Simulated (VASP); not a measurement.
FePt, 6 atoms in the cell. The structure is tetragonal, space group P4mm (No. 99). Conventional cell: a = 2.687 Å, b = 2.687 Å, c = 13.152 Å, α = 90.00°, β = 90.00°, γ = 90.00°. Within 3.5 Å of Fe (site symmetry 4mm) lie 4 Pt at 2.66 Å and 4 Fe at 2.69 Å. Fe (site symmetry 4mm) has 8 Pt at 2.66 Å and 4 Fe at 2.69 Å within 3.5 Å. Fe (site symmetry 4mm) has 8 Pt at 2.66 Å and 4 Fe at 2.69 Å within 3.5 Å. Pt (site symmetry 4mm) has 8 Fe at 2.66 Å and 4 Pt at 2.69 Å within 3.5 Å. Pt (site symmetry 4mm) has 8 Fe at 2.66 Å and 4 Pt at 2.69 Å within 3.5 Å. Pt (site symmetry 4mm) has 4 Fe at 2.66 Å and 4 Pt at 2.69 Å within 3.5 Å.  This cell differs from its parent crystal: the distance across one plane changed.

* Program: VASP 6.6.1
* Task: single point
* Functional: PBEsol
* Potentials or basis: VASP PAW PBE potentials, release 64 (Fe, Pt)
* Cutoff: 520 eV
* k mesh: 22 × 22 × 6
* Occupations: gaussian, width 0.15 eV
* Spin: collinear spin, ferromagnetic start
* Starting moments: [3.17, 3.17, 3.17, 0.41, 0.41, 0.41] μB
* Dipole correction: no
* Further INCAR settings: ALGO = Normal; EDIFF = 1e-06; NBANDS = 40

Potentials or basis: VASP PAW PBE potentials, release 64 (Fe, Pt).

Launch:

```sh
$ cat potpaw_PBE.64/Fe/POTCAR potpaw_PBE.64/Pt/POTCAR > POTCAR
$ mpirun -np 4 vasp_std > vasp.out
```

Hardware: 4 MPI ranks on Intel(R) Xeon(R) 6975P-C (Granite Rapids), with other jobs on the host.

Task: Estimate the wall time of this run.

Result: Run time: 12 min on 4 MPI ranks on Intel(R) Xeon(R) 6975P-C (Granite Rapids) (shared host), peak memory 1.5 GiB a rank. Counts: scf iterations 26, k points 312.
